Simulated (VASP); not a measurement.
# Al32SiAs31 (a cell with a defect): single point with PBEsol

The system is Al32SiAs31 (a cell with a defect).

```xyz
64
Lattice="11.3482 0.0000 0.0000 0.0000 11.3482 0.0000 0.0000 0.0000 11.3482" Properties=species:S:1:pos:R:3 pbc="T T T"
Al    0.0028   11.3469   11.3466
Al    0.0049    0.0066    5.6812
Al    0.0031    5.6841    0.0012
Al   11.3426    5.6737    5.6753
Al    5.6805    0.0070    0.0045
Al    5.6787   11.3428    5.6802
Al    5.6749    5.6773   11.3393
Al    5.7179    5.7220    5.7185
Al    2.8450    2.8450    0.0043
Al    2.8457    2.8445    5.6819
Al    2.8409    8.5150    0.0033
Al    2.8513    8.5202    5.6737
Al    8.5172    2.8409    0.0070
Al    8.5178    2.8533    5.6754
Al    8.5102    8.5191   11.3347
Al    8.4849    8.4839    5.7005
Al    2.8390    0.0043    2.8454
Al    2.8344    0.0059    8.5123
Al    2.8413    5.6867    2.8422
Al    2.8430    5.6757    8.5157
Al    8.5079    0.0060    2.8368
Al    8.5095   11.3359    8.5139
Al    8.5091    5.6782    2.8508
Al    8.4740    5.7068    8.4760
Al    0.0034    2.8394    2.8419
Al    0.0021    2.8348    8.5106
Al    0.0008    8.5086    2.8317
Al   11.3335    8.5060    8.5082
Al    5.6841    2.8414    2.8440
Al    5.6777    2.8549    8.5144
Al    5.6768    8.5161    2.8489
Al    5.7022    8.4728    8.4758
As    1.4221    1.4226    1.4201
As    1.4254    1.4257    7.0934
As    1.4252    7.0969    1.4190
As    1.4231    7.0977    7.0927
As    7.0957    1.4261    1.4210
As    7.0981    1.4260    7.0964
As    7.0959    7.0993    1.4200
As    4.2607    4.2629    1.4282
As    4.2588    4.2631    7.0885
As    4.2580    9.9380    1.4235
As    4.2528    9.9422    7.1096
As    9.9353    4.2617    1.4248
As    9.9404    4.2560    7.1093
As    9.9304    9.9343    1.4195
As    9.9350    9.9375    7.0810
As    4.2610    1.4233    4.2612
As    4.2575    1.4248    9.9329
As    4.2581    7.0895    4.2590
As    4.2509    7.1060    9.9383
As    9.9338    1.4228    4.2585
As    9.9299    1.4173    9.9312
As    9.9411    7.1052    4.2523
As    9.9311    7.0812    9.9336
As    1.4252    4.2597    4.2588
As    1.4191    4.2569    9.9346
As    1.4172    9.9330    4.2568
As    1.4170    9.9282    9.9276
As    7.0844    4.2603    4.2612
As    7.1079    4.2546    9.9407
As    7.1059    9.9411    4.2535
As    7.0738    9.9345    9.9332
Si    7.1077    7.1079    7.0980
```

```yaml
Program: VASP 6.6.1
Task: single point
Functional: PBEsol
Potentials_or_basis: VASP PAW PBE potentials, release 64 (Al, As, Si)
Cutoff: 400 eV
k_mesh: 1 × 1 × 1, shifted
Occupations: fermi-dirac, width 0.05 eV
Spin: no spin polarisation
```

```json
{"Largest force": "0.065 eV/Å"}
```

Forces on the atoms (eV/Å):
```
Al  -0.001  0.014  0.010
Al   0.003 -0.002  0.019
Al   0.003  0.005  0.019
Al   0.009  0.026  0.017
Al   0.004  0.008 -0.002
Al   0.001  0.006  0.007
Al   0.017  0.014  0.026
Al  -0.002  0.001  0.010
Al  -0.006  0.008  0.009
Al   0.001  0.007  0.023
Al  -0.011  0.000  0.005
Al  -0.004  0.005  0.027
Al  -0.024 -0.003 -0.011
Al   0.002  0.005  0.022
Al   0.013 -0.017  0.009
Al  -0.001  0.003  0.017
Al   0.008  0.003 -0.007
Al   0.010  0.007  0.000
Al  -0.003  0.009  0.006
Al   0.023  0.017  0.004
Al   0.009  0.013  0.007
Al  -0.003  0.007 -0.004
Al   0.029  0.009  0.000
Al   0.030  0.005  0.030
Al   0.006  0.027  0.002
Al   0.016  0.007  0.000
Al   0.026  0.003  0.018
Al   0.013  0.034  0.013
Al   0.006  0.009 -0.004
Al   0.002 -0.017  0.013
Al   0.002  0.010  0.006
Al   0.017  0.037  0.015
As   0.001 -0.012 -0.010
As  -0.014 -0.003 -0.005
As  -0.010  0.003 -0.006
As  -0.002 -0.012 -0.021
As   0.003 -0.001 -0.003
As  -0.004 -0.006 -0.006
As  -0.013 -0.011 -0.015
As   0.008 -0.010 -0.020
As  -0.009 -0.003 -0.029
As  -0.002 -0.013  0.000
As   0.001 -0.025 -0.010
As  -0.005  0.009  0.003
As  -0.023 -0.010 -0.008
As  -0.015 -0.008 -0.016
As   0.011  0.006 -0.002
As   0.002 -0.009  0.000
As   0.008 -0.003 -0.014
As   0.001 -0.018 -0.014
As  -0.007 -0.010 -0.017
As  -0.019 -0.009 -0.011
As  -0.003  0.001 -0.003
As  -0.027 -0.003 -0.008
As  -0.014  0.001  0.009
As  -0.005 -0.010 -0.012
As  -0.007 -0.010 -0.008
As  -0.002 -0.020 -0.009
As   0.001 -0.011 -0.001
As  -0.015 -0.010 -0.008
As   0.009 -0.005 -0.012
As   0.002 -0.019 -0.003
As  -0.003  0.002 -0.007
Si  -0.044 -0.028 -0.039
```

Levels at points of the mesh, in eV from the Fermi level:
| k point | band 125 | band 126 | band 127 | band 128 | band 129 | band 130 | band 131 | band 132 |
| --- | --- | --- | --- | --- | --- | --- | --- | --- |
| (0.25, 0.25, 0.25) | -1.23 | -1.23 | -0.88 | -0.87 | 0.88 | 0.88 | 0.91 | 1.31 |

It took 16 min on 1 thread of Intel(R) Xeon(R) Platinum 8259CL CPU @ 2.50GHz (Skylake/Cascade Lake), on a shared host, peak memory 1.2 GiB.

Caveat: the cell carries a net charge on a neutralising background, which shifts energy and pressure; the cell is charged against a uniform background, so pressure and absolute levels hang on convention; the PAW data sets were made with another functional, which shifts forces and pressure a little.
